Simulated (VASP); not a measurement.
# CoSi (P2_13) in VASP: notebook

CoSi is run at these levels: PBE; tasks: relaxation of the atoms, single point.

Program: VASP 6.6.1. These are calculated values, not measurements. Logs are shortened: lines on timing, memory, paths and dates and some standing lists are left out, and cuts for length are marked.

**1. The cell of the first run**

The structure is cubic, space group P2_13 (No. 198). Conventional cell: a = 4.445 Å, b = 4.445 Å, c = 4.445 Å, α = 90.00°, β = 90.00°, γ = 90.00°. Within 3.0 Å of Co (site symmetry 3) lie 7 Si at 2.29 to 2.47 Å and 6 Co at 2.73 Å. Si (site symmetry 3) has 7 Co at 2.29 to 2.47 Å and 6 Si at 2.75 Å within 3.0 Å.

**2. Relaxation of the atoms, PBE**

INCAR

```
PREC = Accurate ; ENCUT = 520
EDIFF = 1E-6 ; ISMEAR = 0
SIGMA = 0.03 ; LREAL = F
LASPH = T ; NELM = 100
ALGO = Normal ; ISIF = 2
LWAVE = F ; LCHARG = F
GGA = PE ; IBRION = 2
NSW = 80 ; EDIFFG = -0.002
```

KPOINTS

```
Automatic mesh
0
Gamma
  8 8 8
```

POSCAR

```
CoSi
1.0
    4.4450000000      0.0000000000      0.0000000000
    0.0000000000      4.4450000000      0.0000000000
    0.0000000000      0.0000000000      4.4450000000
Co Si
4 4
Direct
    0.1400000000      0.1400000000      0.1400000000
    0.3600000000      0.8600000000      0.6400000000
    0.6400000000      0.3600000000      0.8600000000
    0.8600000000      0.6400000000      0.3600000000
    0.8430000000      0.8430000000      0.8430000000
    0.6570000000      0.1570000000      0.3430000000
    0.3430000000      0.6570000000      0.1570000000
    0.1570000000      0.3430000000      0.6570000000
```

Potentials or basis: VASP PAW PBE potentials, release 64 (Co, Si).

Launch:

```
> cat potpaw_PBE.64/Co/POTCAR potpaw_PBE.64/Si/POTCAR > POTCAR
> mpirun -np 1 vasp_std > vasp.out
```

OUTCAR:

```text
PREC = Accurate
   ENCUT = 520
   EDIFF = 1E-6
   ISMEAR = 0
   LREAL = F
   LASPH = T
   NELM = 100
   ISIF = 2
   GGA = PE
   IBRION = 2
   NSW = 80
   EDIFFG = -0.002

 ion  position               nearest neighbor table
   1  0.140  0.140  0.140-   5 2.29   6 2.33   7 2.33   8 2.33   7 2.47   8 2.47   6 2.47   3 2.73
                             4 2.73   2 2.73   2 2.73   4 2.73   3 2.73
   2  0.360  0.860  0.640-   6 2.29   5 2.33   8 2.33   7 2.33   7 2.47   8 2.47   5 2.47   1 2.73
                             1 2.73   3 2.73   3 2.73   4 2.73   4 2.73
   3  0.640  0.360  0.860-   7 2.29   5 2.33   8 2.33   6 2.33   8 2.47   6 2.47   5 2.47   1 2.73
                             4 2.73   2 2.73   2 2.73   4 2.73   1 2.73
   4  0.860  0.640  0.360-   8 2.29   7 2.33   6 2.33   5 2.33   6 2.47   5 2.47   7 2.47   1 2.73
                             3 2.73   2 2.73   1 2.73   2 2.73   3 2.73
   5  0.843  0.843  0.843-   1 2.29   2 2.33   3 2.33   4 2.33   3 2.47   4 2.47   2 2.47   6 2.75
                             7 2.75   8 2.75   6 2.75   8 2.75   7 2.75
   6  0.657  0.157  0.343-   2 2.29   1 2.33   4 2.33   3 2.33   3 2.47   4 2.47   1 2.47   8 2.75
                             5 2.75   5 2.75   7 2.75   7 2.75   8 2.75
   7  0.343  0.657  0.157-   3 2.29   1 2.33   4 2.33   2 2.33   4 2.47   2 2.47   1 2.47   8 2.75
                             5 2.75   8 2.75   6 2.75   6 2.75   5 2.75
   8  0.157  0.343  0.657-   4 2.29   3 2.33   2 2.33   1 2.33   2 2.47   1 2.47   3 2.47   7 2.75
                             5 2.75   7 2.75   5 2.75   6 2.75   6 2.75

  LATTYP: Found a simple cubic cell.
 ALAT       =     4.4450000000

  Lattice vectors:

 A1 = (   4.4450000000,   0.0000000000,   0.0000000000)
 A2 = (   0.0000000000,   4.4450000000,   0.0000000000)
 A3 = (   0.0000000000,   0.0000000000,   4.4450000000)

Analysis of symmetry for initial positions (statically):
=====================================================================
 Subroutine PRICEL returns:
 Original cell was already a primitive cell.

 Routine SETGRP: Setting up the symmetry group for a
 simple cubic supercell.

 Subroutine GETGRP returns: Found 12 space group operations
 (whereof  3 operations were pure point group operations)
 out of a pool of 48 trial point group operations.

The static configuration has the point symmetry C_3 .
 The point group associated with its full space group is T   .

Analysis of symmetry for dynamics (positions and initial velocities):
=====================================================================
 Subroutine PRICEL returns:
 Original cell was already a primitive cell.

 Routine SETGRP: Setting up the symmetry group for a
 simple cubic supercell.

 Subroutine GETGRP returns: Found 12 space group operations
 (whereof  3 operations were pure point group operations)
 out of a pool of 48 trial point group operations.
[... 130 lines left out ...]
   EFERMI_NEDOS =   21; number of points for ismear=-14 and -15
   IALGO  =     38    algorithm
   IMIX   =      4    mixing-type and parameters
     AMIX     =   0.40;   BMIX     =  1.00
     AMIX_MAG =   1.60;   BMIX_MAG =  1.00
  volume/ion in A,a.u.               =      10.98        74.08
  Fermi-wavevector in a.u.,A,eV,Ry     =   1.374688  2.597784 25.711847  1.889767
  Thomas-Fermi vector in A             =   2.500092
   LORBIT       =      0    0 simple, 1 ext, 2 COOP (PROOUT), +10 PAW based schemes
   GGA     = PE    functional components
   LHFCALC =     F    Hartree Fock is set to
   AEXX    =    0.0000 exact exchange contribution
   IVDW    =     0    specifies the selected vdW correction
   LEPSILON=     F    determine dielectric tensor
   LRPA    =     F    only Hartree local field effects (RPA)
 conjugate gradient relaxation of ions
 non-spin polarized calculation
 Gauss-broadening in eV      SIGMA  =   0.03
  energy-cutoff  :      520.00
  volume of cell :       87.82
 maximum number of plane-waves:      2392
 NGX is ok and might be reduce to    36
   NGX = 17   NGY = 17   NGZ = 17

--------------------------------------- Ionic step        1  -------------------------------------------

 number of electron      51.9999985 magnetization

 Free energy of the ion-electron system (eV)
  ---------------------------------------------------
  ext. energy  EPLUGINS =         0.00000000
  ---------------------------------------------------
  free energy    TOTEN  =       -54.72363649 eV

  energy without entropy =      -54.72248316  energy(sigma->0) =      -54.72305982

------------------------ aborting loop because EDIFF is reached ----------------------------------------

  FORCE on cell =-STRESS in cart. coord.  units (eV):
  Direction    XX          YY          ZZ          XY          YZ          ZX
  --------------------------------------------------------------------------------------
  -------------------------------------------------------------------------------------
  Total       -0.7769567     -0.7769567     -0.7769567      0.0000000     -0.0000000      0.0000000
  in kB      -14.1739892    -14.1739892    -14.1739892      0.0000000     -0.0000000      0.0000000
  external PRESSURE =     -14.1739892 kB  Pullay stress =       0.0000000 kB
[... 155 lines left out ...]
--------------------------------------- Ionic step        5  -------------------------------------------

 number of electron      52.0000010 magnetization

 Free energy of the ion-electron system (eV)
  ---------------------------------------------------
  ext. energy  EPLUGINS =         0.00000000
  ---------------------------------------------------
  free energy    TOTEN  =       -54.74194923 eV

  energy without entropy =      -54.74079158  energy(sigma->0) =      -54.74137041

 E-fermi :  11.9508     XC(G=0): -12.8185

 val. band max:       11.9441347843   @ k =   0.1250   0.1250   0.1250
 cond. band min:      11.9523735653   @ k =   0.0000   0.0000   0.0000
 fundamental gap:      0.0082387810
 Fermi energy:        11.9508148404

 k-point     1 :       0.0000    0.0000    0.0000
  band No.  band energies     occupation
      1      -1.6303      2.00000
      2       3.8295      2.00000
      3       3.8295      2.00000
      4       3.8295      2.00000
      5       6.5296      2.00000
      6       6.5296      2.00000
[... 805 lines left out ...]
     30      13.9193      0.00000
     31      14.7616      0.00000

 [... further k-points ...]

------------------------ aborting loop because EDIFF is reached ----------------------------------------

  FORCE on cell =-STRESS in cart. coord.  units (eV):
  Direction    XX          YY          ZZ          XY          YZ          ZX
  --------------------------------------------------------------------------------------
  -------------------------------------------------------------------------------------
  Total       -1.2046920     -1.2046920     -1.2046920      0.0000000      0.0000000      0.0000000
  in kB      -21.9771469    -21.9771469    -21.9771469      0.0000000      0.0000000      0.0000000
  external PRESSURE =     -21.9771469 kB  Pullay stress =       0.0000000 kB
[... 23 lines left out ...]
  FREE ENERGIE OF THE ION-ELECTRON SYSTEM (eV)
  ---------------------------------------------------
  free  energy   TOTEN  =       -54.7419492340 eV

  energy  without entropy=      -54.7407915766  energy(sigma->0) =      -54.74137041

 reached required accuracy - stopping structural energy minimisation
```

It took 3.4 min on 1 thread of Intel Xeon Platinum 8488C (Sapphire Rapids), shared host; peak memory 0.27 GiB.

Results:

* Free energy: -54.7419 eV
* Energy gained by relaxing: 2.3 meV/atom
* Ionic steps: 5
* Pressure after relaxing: -2.2 GPa
* Band gap on the k mesh: zero (bands 26 and 27 overlap by 0.21 eV)

The path:
```csv
step,energy change (eV),largest force (eV/Å),pressure (GPa)
1,0.0000,0.2541,-1.42
2,-0.0104,0.1651,-1.77
3,-0.0174,0.0745,-2.06
4,-0.0183,0.0153,-2.15
5,-0.0183,0.0009,-2.20
```

Final structure:
```
CELL_PARAMETERS angstrom
4.44500 0.00000 0.00000
0.00000 4.44500 0.00000
0.00000 0.00000 4.44500
ATOMIC_POSITIONS crystal
Co 0.14466 0.14466 0.14466
Co 0.35534 0.85534 0.64466
Co 0.64466 0.35534 0.85534
Co 0.85534 0.64466 0.35534
Si 0.84307 0.84307 0.84307
Si 0.65693 0.15693 0.34307
Si 0.34307 0.65693 0.15693
Si 0.15693 0.34307 0.65693
```

Levels at points of the mesh, in eV from the Fermi level:
```
           k point  band 22  band 23  band 24  band 25  band 26  band 27  band 28  band 29  band 30  band 31
(0.00, 0.00, 0.00)    -0.89    -0.76    -0.76     0.00     0.00     0.00     2.46     2.46     2.46     2.89
(0.50, 0.00, 0.00)    -1.01    -0.63    -0.63    -0.46    -0.46     1.00     1.00     1.46     1.46     4.25
(0.50, 0.50, 0.00)    -1.46    -0.97    -0.97    -0.02    -0.02     0.58     0.58     1.98     1.98     2.48
(0.50, 0.50, 0.50)    -1.19    -1.19    -1.19    -0.21    -0.21    -0.21    -0.21     5.35     5.35     5.35
```

Caveat: the run has no spin polarisation. Spin polarisation is off, so any magnetic state and its effect on volume and gap are missing.

**3. Single point, PBE**

INCAR

```
SYSTEM = CoSi
PREC = Accurate
ENCUT = 520
EDIFF = 1E-6
ISMEAR = 0
SIGMA = 0.03
LREAL = .FALSE.
LASPH = .TRUE.
NELM = 100
ALGO = Normal
ISIF = 2
LWAVE = .FALSE.
LCHARG = .FALSE.
GGA = PE
NBANDS = 36
```

KPOINTS

```
Automatic mesh
0
G
  8 8 8
  0 0 0
```

POSCAR

```
CoSi
1.0
    4.4450000000      0.0000000000      0.0000000000
    0.0000000000      4.4450000000      0.0000000000
    0.0000000000      0.0000000000      4.4450000000
Co Si
4 4
Direct
    0.1446249576      0.1446249576      0.1446249576
    0.3553750424      0.8553750424      0.6446249576
    0.6446249576      0.3553750424      0.8553750424
    0.8553750424      0.6446249576      0.3553750424
    0.8430415193      0.8430415193      0.8430415193
    0.6569584807      0.1569584807      0.3430415193
    0.3430415193      0.6569584807      0.1569584807
    0.1569584807      0.3430415193      0.6569584807
```

Potentials or basis: VASP PAW PBE potentials, release 64 (Co, Si).

Launch:

```
> cat potpaw_PBE.64/Co/POTCAR potpaw_PBE.64/Si/POTCAR > POTCAR
> mpirun -np 1 vasp_std > vasp.out
```

Run time: 2.6 min. Hardware: 1 thread of Intel Xeon 8259CL, shared host; peak memory 0.27 GiB.

The run converged. Its results:

```yaml
Free_energy: -54.7419 eV
Pressure: -2.2 GPa
Band_gap_on_the_k_mesh: zero (bands 26 and 27 overlap by 0.21 eV)
```

Forces on the atoms (eV/Å):
```
Co   0.001  0.001  0.001
Co  -0.001 -0.001  0.001
Co   0.001 -0.001 -0.001
Co  -0.001  0.001 -0.001
Si   0.001  0.001  0.001
Si  -0.001 -0.001  0.001
Si   0.001 -0.001 -0.001
Si  -0.001  0.001 -0.001
```

Levels at points of the mesh, in eV from the Fermi level:
| k point | band 22 | band 23 | band 24 | band 25 | band 26 | band 27 | band 28 | band 29 | band 30 | band 31 |
| --- | --- | --- | --- | --- | --- | --- | --- | --- | --- | --- |
| (0.00, 0.00, 0.00) | -0.89 | -0.76 | -0.76 | 0.00 | 0.00 | 0.00 | 2.46 | 2.46 | 2.46 | 2.89 |
| (0.50, 0.00, 0.00) | -1.01 | -0.63 | -0.63 | -0.46 | -0.46 | 1.00 | 1.00 | 1.46 | 1.46 | 4.25 |
| (0.50, 0.50, 0.00) | -1.46 | -0.98 | -0.98 | -0.02 | -0.02 | 0.58 | 0.58 | 1.97 | 1.97 | 2.48 |
| (0.50, 0.50, 0.50) | -1.19 | -1.19 | -1.19 | -0.21 | -0.21 | -0.21 | -0.21 | 5.35 | 5.35 | 5.35 |

Caveat: the run has no spin polarisation.
